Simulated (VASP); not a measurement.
# ZnSe (F-43m) in VASP: notebook

The runs below take ZnSe through single point, with r2SCANh, PBE0.

Everything below comes from runs of VASP 6.6.1. Logs are shortened: lines on timing, memory, paths and dates and some standing lists are left out, and cuts for length are marked.

### Step 1. The cell of the first run

It takes space group F-43m (No. 216, cubic). The conventional cell has a = 5.742 Å, b = 5.742 Å, c = 5.742 Å, α = 90.00°, β = 90.00°, γ = 90.00°. Se (site symmetry -43m) has 4 Zn at 2.49 Å within 3.3 Å. Within 3.3 Å of Zn (site symmetry -43m) lie 4 Se at 2.49 Å.

### Step 2. Single point, r2SCANh

POSCAR reads:

```
ZnSe
1.0
    0.0000000000      2.8710911185      2.8710911185
    2.8710911185      0.0000000000      2.8710911185
    2.8710911185      2.8710911185      0.0000000000
Se Zn
1 1
Direct
    0.7500000000      0.7500000000      0.7500000000
    0.0000000000      0.0000000000      0.0000000000
```

INCAR.step1 reads:

```
SYSTEM = ZnSe
PREC = Accurate
ENCUT = 520
EDIFF = 1E-5
ISMEAR = -1
SIGMA = 0.05
LREAL = .FALSE.
LASPH = .TRUE.
NELM = 100
ALGO = Normal
ISIF = 2
LWAVE = .TRUE.
NBANDS = 16
GGA = PE
```

INCAR.step2 reads:

```
SYSTEM = ZnSe
PREC = Accurate
ENCUT = 520
EDIFF = 1E-6
ISMEAR = -1
SIGMA = 0.05
LREAL = .FALSE.
LASPH = .TRUE.
NELM = 100
ALGO = Normal
ISIF = 2
LWAVE = .FALSE.
LCHARG = .TRUE.
METAGGA = R2SCAN
LHFCALC = .TRUE.
AEXX = 0.1
LMIXTAU = .TRUE.
PRECFOCK = Normal
LELF = .TRUE.
LVHAR = .TRUE.
NBANDS = 16
ISTART = 1
```

KPOINTS reads:

```
regular mesh
0
G
  4 4 4
  0 0 0
```

Potentials or basis: VASP PAW PBE potentials, release 64 (Se, Zn).

Launch:

```console
$ cat potpaw_PBE.64/Se/POTCAR potpaw_PBE.64/Zn/POTCAR > POTCAR
$ cp INCAR.step1 INCAR
$ mpirun -np 1 vasp_std > vasp.out
$ cp INCAR.step2 INCAR
$ mpirun -np 1 vasp_std > vasp.out
```

OUTCAR:

```text
SYSTEM = ZnSe
   PREC = Accurate
   ENCUT = 520
   EDIFF = 1E-6
   ISMEAR = -1
   LREAL = .FALSE.
   LASPH = .TRUE.
   NELM = 100
   ISIF = 2
   METAGGA = R2SCAN
   LHFCALC = .TRUE.
   AEXX = 0.1
   PRECFOCK = Normal
   ISTART = 1

 ion  position               nearest neighbor table
   1  0.750  0.750  0.750-   2 2.49   2 2.49   2 2.49   2 2.49
   2  0.000  0.000  0.000-   1 2.49   1 2.49   1 2.49   1 2.49

  LATTYP: Found a face centered cubic cell.
 ALAT       =     5.7421822370

  Lattice vectors:

 A1 = (   0.0000000000,   2.8710911185,   2.8710911185)
 A2 = (   2.8710911185,   0.0000000000,   2.8710911185)
 A3 = (   2.8710911185,   2.8710911185,   0.0000000000)

Analysis of symmetry for initial positions (statically):
=====================================================================
 Subroutine PRICEL returns:
 Original cell was already a primitive cell.

 Routine SETGRP: Setting up the symmetry group for a
 face centered cubic supercell.

 Subroutine GETGRP returns: Found 24 space group operations
 (whereof 24 operations were pure point group operations)
 out of a pool of 48 trial point group operations.

The static configuration has the point symmetry T_d .

Analysis of symmetry for dynamics (positions and initial velocities):
=====================================================================
 Subroutine PRICEL returns:
 Original cell was already a primitive cell.

 Routine SETGRP: Setting up the symmetry group for a
 face centered cubic supercell.

 Subroutine GETGRP returns: Found 24 space group operations
 (whereof 24 operations were pure point group operations)
 out of a pool of 48 trial point group operations.

The dynamic configuration has the point symmetry T_d .

 Subroutine INISYM returns: Found 24 space group operations
 (whereof 24 operations are pure point group operations),
 and found     1 'primitive' translations

----------------------------------------------------------------------------------------

                                     Primitive cell

  volume of cell :      47.3338

  direct lattice vectors                    reciprocal lattice vectors
     0.000000000  2.871091118  2.871091118    -0.174149819  0.174149819  0.174149819
     2.871091118  0.000000000  2.871091118     0.174149819 -0.174149819  0.174149819
     2.871091118  2.871091118  0.000000000     0.174149819  0.174149819 -0.174149819

  length of vectors
     4.060335999  4.060335999  4.060335999     0.301636335  0.301636335  0.301636335

  position of ions in fractional coordinates (direct lattice)
     0.750000000  0.750000000  0.750000000
     0.000000000  0.000000000  0.000000000

  ion indices of the primitive-cell ions
   primitive index   ion index
                 1           1
                 2           2

----------------------------------------------------------------------------------------

 KPOINTS: regular mesh

Automatic generation of k-mesh.
 Grid dimensions read from file:
 generate k-points for:    4    4    4

 Generating k-lattice:

  Cartesian coordinates                     Fractional coordinates (reciprocal lattice)
    -0.043537455  0.043537455  0.043537455     0.250000000  0.000000000  0.000000000
     0.043537455 -0.043537455  0.043537455     0.000000000  0.250000000  0.000000000
     0.043537455  0.043537455 -0.043537455     0.000000000  0.000000000  0.250000000

  Length of vectors
     0.075409084  0.075409084  0.075409084

  Shift w.r.t. Gamma in fractional coordinates (k-lattice)
     0.000000000  0.000000000  0.000000000

 Subroutine IBZKPT returns following result:
 ===========================================

 Found      8 irreducible k-points:

 Following reciprocal coordinates:
            Coordinates               Weight
  0.000000  0.000000  0.000000      1.000000
  0.250000  0.000000  0.000000      8.000000
  0.500000  0.000000  0.000000      4.000000
  0.250000  0.250000  0.000000      6.000000
  0.500000  0.250000  0.000000     24.000000
 -0.250000  0.250000  0.000000     12.000000
  0.500000  0.500000  0.000000      3.000000
 -0.250000  0.500000  0.250000      6.000000
   k-points           NKPTS =      8   k-points in BZ     NKDIM =     64   number of bands    NBANDS=     16
   number of dos      NEDOS =    301   number of ions     NIONS =      2
   total plane-waves  NPLWV =  27000
   dimension x,y,z NGX =    30 NGY =   30 NGZ =   30
   dimension x,y,z NGXF=    60 NGYF=   60 NGZF=   60
   ions per type =               1   1
   NGX,Y,Z   is equivalent  to a cutoff of  12.28, 12.28, 12.28 a.u.
   NGXF,Y,Z  is equivalent  to a cutoff of  24.57, 24.57, 24.57 a.u.
 SYSTEM =  ZnSe
   PREC   = accura    normal or accurate (medium, high low for compatibility)
   ISTART =      1    job   : 0-new  1-cont  2-samecut
   ICHARG =      0    charge: 1-file 2-atom 10-const
   ISPIN  =      1    spin polarized calculation?
   LNONCOLLINEAR =      F non collinear calculations
   LSORBIT =      F    spin-orbit coupling
   LASPH  =      T    aspherical Exc in radial PAW
   ENCUT  =  520.0 eV  38.22 Ry    6.18 a.u.   7.55  7.55  7.55*2*pi/ulx,y,z
   NELM   =    100;   NELMIN=  2; NELMDL=  0     # of ELM steps
   EDIFF  = 0.1E-05   stopping-criterion for ELM
   LREAL  =      F    real-space projection
   EDIFFG = 0.1E-04   stopping-criterion for IOM
   NSW    =      0    number of steps for IOM
   IBRION =     -1    ionic relax: 0-MD 1-quasi-New 2-CG
   NFREE  =      0    steps in history (QN), initial steepest desc. (CG)
   ISIF   =      2    stress and relaxation
   ISYM   =      3    0-nonsym 1-usesym 2-fastsym
   POTIM  = 0.5000    time-step for ionic-motion
   TEBEG  =    0.0;   TEEND  =   0.0 temperature during run
   PSTRESS=    0.0 pullay stress
   NELECT =      18.0000    total number of electrons
   NUPDOWN=      -1.0000    fix difference up-down
   EMIN   =  10.00;   EMAX   =-10.00  energy-range for DOS
   EFERMI =   0.00;   METHOD = LEGACY
   ISMEAR =    -1;   SIGMA  =   0.05  broadening in eV -4-tet -1-fermi 0-gaus
   EFERMI_NEDOS =   21; number of points for ismear=-14 and -15
   IALGO  =     38    algorithm
   IMIX   =      1    mixing-type and parameters
     AMIX     =   0.40;   BMIX     =  1.00
     AMIX_MAG =   1.60;   BMIX_MAG =  1.00
  volume/ion in A,a.u.               =      23.67       159.71
  Fermi-wavevector in a.u.,A,eV,Ry     =   1.186066  2.241339 19.140016  1.406751
  Thomas-Fermi vector in A             =   2.322246
   LORBIT       =      0    0 simple, 1 ext, 2 COOP (PROOUT), +10 PAW based schemes
   METAGGA = R2SCAN    functional components
   LHFCALC =     T    Hartree Fock is set to
   PRECFOCK=normal    Normal, Fast or Accurate (Low or Medium for compatibility)
   ENCUT4O =  -1.0   cutoff for four orbital integrals eV
   NKREDX  =     1    reduce k-point grid by
   NKREDY  =     1    reduce k-point grid by
   NKREDZ  =     1    reduce k-point grid by
   AEXX    =    0.1000 exact exchange contribution
   HFSCREEN=    0.0000 screening length (either q_TF or 0.3 A-1)
   HFSCREENC=   0.0000 screening length for correlation (either q_TF or 0.3 A-1)
   ENCUTFOCK=  -1.0 apply spherical cutoff to Coloumb kernel
   IVDW    =     0    specifies the selected vdW correction
   LEPSILON=     F    determine dielectric tensor
   LRPA    =     F    only Hartree local field effects (RPA)
 non-spin polarized calculation
  energy-cutoff  :      520.00
  volume of cell :       47.33
 maximum number of plane-waves:      1287
  NGX = 24; NGY = 24; NGZ = 24

 number of electron      18.0000015 magnetization

 Free energy of the ion-electron system (eV)
  ---------------------------------------------------
  ext. energy  EPLUGINS =         0.00000000
  ---------------------------------------------------
  free energy    TOTEN  =       -23.85532215 eV

  energy without entropy =      -23.85532215  energy(sigma->0) =      -23.85532215

 E-fermi :   1.7532     XC(G=0):  -8.8673

 val. band max:        0.6236856832   @ k =   0.0000   0.0000   0.0000
 cond. band min:       2.9509611060   @ k =   0.0000   0.0000   0.0000
 fundamental gap:      2.3272754227
 Fermi energy:         1.7532184972

 k-point     1 :       0.0000    0.0000    0.0000
  band No.  band energies     occupation
      1     -13.2280      2.00000
      2      -6.6241      2.00000
      3      -6.6241      2.00000
      4      -6.6241      2.00000
      5      -6.2818      2.00000
      6      -6.2818      2.00000
[... 8 lines left out ...]
     15      13.2790      0.00000
     16      13.2790      0.00000

 k-point     2 :       0.2500    0.0000    0.0000
  band No.  band energies     occupation
      1     -12.8702      2.00000
      2      -6.5775      2.00000
      3      -6.5775      2.00000
      4      -6.5279      2.00000
      5      -6.2819      2.00000
      6      -6.2819      2.00000
[... 8 lines left out ...]
     15      12.2524      0.00000
     16      12.5051      0.00000

 k-point     3 :       0.5000    0.0000    0.0000
  band No.  band energies     occupation
      1     -12.4540      2.00000
      2      -6.5418      2.00000
      3      -6.5418      2.00000
      4      -6.2680      2.00000
      5      -6.2679      2.00000
      6      -6.1309      2.00000
[... 8 lines left out ...]
     15      15.0237      0.00000
     16      15.0238      0.00000

 k-point     4 :       0.2500    0.2500    0.0000
  band No.  band energies     occupation
      1     -12.7502      2.00000
      2      -6.5828      2.00000
      3      -6.5235      2.00000
      4      -6.5235      2.00000
      5      -6.3015      2.00000
      6      -6.2608      2.00000
[... 8 lines left out ...]
     15      14.1836      0.00000
     16      15.6397      0.00000

 k-point     5 :       0.5000    0.2500    0.0000
  band No.  band energies     occupation
      1     -12.3314      2.00000
      2      -6.5206      2.00000
      3      -6.4703      2.00000
      4      -6.3599      2.00000
      5      -6.2592      2.00000
      6      -6.1307      2.00000
[... 8 lines left out ...]
     15      15.1838      0.00000
     16      15.9808      0.00000

 k-point     6 :      -0.2500    0.2500    0.0000
  band No.  band energies     occupation
      1     -12.4717      2.00000
      2      -6.5242      2.00000
      3      -6.5178      2.00000
      4      -6.3426      2.00000
      5      -6.2921      2.00000
      6      -6.2239      2.00000
[... 8 lines left out ...]
     15      13.9240      0.00000
     16      15.9624      0.00000

 k-point     7 :       0.5000    0.5000    0.0000
  band No.  band energies     occupation
      1     -12.1929      2.00000
      2      -6.5125      2.00000
      3      -6.3999      2.00000
      4      -6.3999      2.00000
      5      -6.2397      2.00000
      6      -6.0991      2.00000
[... 8 lines left out ...]
     15      15.8496      0.00000
     16      16.3012      0.00000

 k-point     8 :      -0.2500    0.5000    0.2500
  band No.  band energies     occupation
      1     -12.1886      2.00000
      2      -6.4903      2.00000
      3      -6.4426      2.00000
      4      -6.3163      2.00000
      5      -6.2963      2.00000
      6      -5.9985      2.00000
[... 8 lines left out ...]
     15      15.6620      0.00000
     16      16.0199      0.00000

------------------------ aborting loop because EDIFF is reached ----------------------------------------

  FORCE on cell =-STRESS in cart. coord.  units (eV):
  Direction    XX          YY          ZZ          XY          YZ          ZX
  --------------------------------------------------------------------------------------
  -------------------------------------------------------------------------------------
  Total       -0.6693643     -0.6693643     -0.6693643      0.0000000      0.0000000     -0.0000000
  in kB      -22.6569909    -22.6569909    -22.6569909      0.0000000      0.0000000     -0.0000000
  external PRESSURE =     -22.6569909 kB  Pullay stress =       0.0000000 kB

 VOLUME and BASIS-vectors are now :
 -----------------------------------------------------------------------------
  energy-cutoff  :      520.00
  volume of cell :       47.33
      direct lattice vectors                 reciprocal lattice vectors
     0.000000000  2.871091118  2.871091118    -0.174149819  0.174149819  0.174149819
     2.871091118  0.000000000  2.871091118     0.174149819 -0.174149819  0.174149819
     2.871091118  2.871091118  0.000000000     0.174149819  0.174149819 -0.174149819

 POSITION                                       TOTAL-FORCE (eV/Angst)
 -----------------------------------------------------------------------------------
      4.30664      4.30664      4.30664        -0.000000     -0.000000     -0.000000
      0.00000      0.00000      0.00000         0.000000      0.000000      0.000000
 -----------------------------------------------------------------------------------
    total drift:                               -0.000127     -0.000066     -0.000074

  FREE ENERGIE OF THE ION-ELECTRON SYSTEM (eV)
  ---------------------------------------------------
  free  energy   TOTEN  =       -23.8553221546 eV

  energy  without entropy=      -23.8553221546  energy(sigma->0) =      -23.85532215
```

It took 5.3 min on 1 thread of Intel Xeon Platinum 8488C (Sapphire Rapids), shared host; peak memory 0.18 GiB.

Results:

* Free energy: -23.8553 eV
* Pressure: -2.3 GPa
* Band gap on the k mesh: 2.33 eV

Caveat: the k points lie up to 0.47 Å⁻¹ apart; the PAW data sets were made with another functional, which shifts forces and pressure a little.

(Continued in part 2 of 2.)
